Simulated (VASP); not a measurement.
The system is HfSi3O2.

```
Hf Si O
1.0
     3.87808    0.00000    0.00000
    -1.93904    3.35851    0.00000
     0.00000    0.00000    7.71466
Hf Si O
1 3 2
Direct
  0.00000 0.00000 0.00000
  0.33333 0.66667 0.50000
  0.66667 0.33333 0.50000
  0.00000 0.00000 0.50000
  0.00000 0.00000 0.71233
  0.00000 0.00000 0.28767
```

The cell was generated, and may not be a known phase.

* Program: VASP 6.6.1
* Task: relaxation of cell and atoms
* Functional: PBE
* Potentials or basis: VASP PAW PBE potentials, release 64 (Hf_pv, Si, O)
* Cutoff: 600 eV
* k mesh: 5 × 5 × 2
* Occupations: gaussian, width 0.2 eV
* Spin: no spin polarisation

At the start: pressure 16.9 GPa; volume 16.75 Å³/atom.

Question: How do energy, volume and symmetry change on relaxing?

Answer: Over 8 steps the energy falls by 542.9 meV/atom and the volume is 19.96 Å³/atom (+19.2 %); space group P6/mmm (No. 191, to 0.1 Å) before and after.

The path:
| step | energy change (eV) | largest force (eV/Å) | pressure (GPa) | volume (Å³) |
| --- | --- | --- | --- | --- |
| 1 | 0.0000 | 6.4622 | 16.87 | 100.48 |
| 2 | -2.9602 | 2.5478 | -1.76 | 127.49 |
| 3 | -3.1795 | 0.0004 | -2.04 | 121.05 |
| 4 | -3.1819 | 0.2098 | -2.11 | 121.65 |
| 5 | -3.1475 | 1.7511 | 3.95 | 117.83 |
| 6 | -3.2325 | 0.8258 | 0.28 | 119.96 |
| 7 | -3.2567 | 0.1449 | 0.29 | 119.71 |
| 8 | -3.2575 | 0.0059 | 0.26 | 119.75 |

Final structure:
```cif
data_structure
_symmetry_space_group_name_H-M 'P 1'
_symmetry_Int_Tables_number 1
_cell_length_a 4.3148
_cell_length_b 4.3148
_cell_length_c 7.4271
_cell_angle_alpha 90.000
_cell_angle_beta 90.000
_cell_angle_gamma 120.000
_cell_volume 119.75
loop_
_atom_site_label
_atom_site_type_symbol
_atom_site_fract_x
_atom_site_fract_y
_atom_site_fract_z
_atom_site_occupancy
Hf1 Hf 0.00000 0.00000 0.00000 1
Si1 Si 0.33333 0.66667 0.50000 1
Si2 Si 0.66667 0.33333 0.50000 1
Si3 Si 0.00000 0.00000 0.50000 1
O1 O 0.00000 0.00000 0.74015 1
O2 O 0.00000 0.00000 0.25985 1
```

Caveat: the k points lie up to 0.42 Å⁻¹ apart in the final cell, too coarse for converged energies and pressures of a metal; the volume moved by over 15 % at a fixed basis, so the end points are rough.

Timing: the PBE cell relaxation behind this (6 atoms in its input) took 3.5 min of wall time on one MPI rank of Intel Xeon (Emerald Rapids). The command was `mpirun -np 1 vasp_std > vasp.out`. The host was shared, so the time is rough.
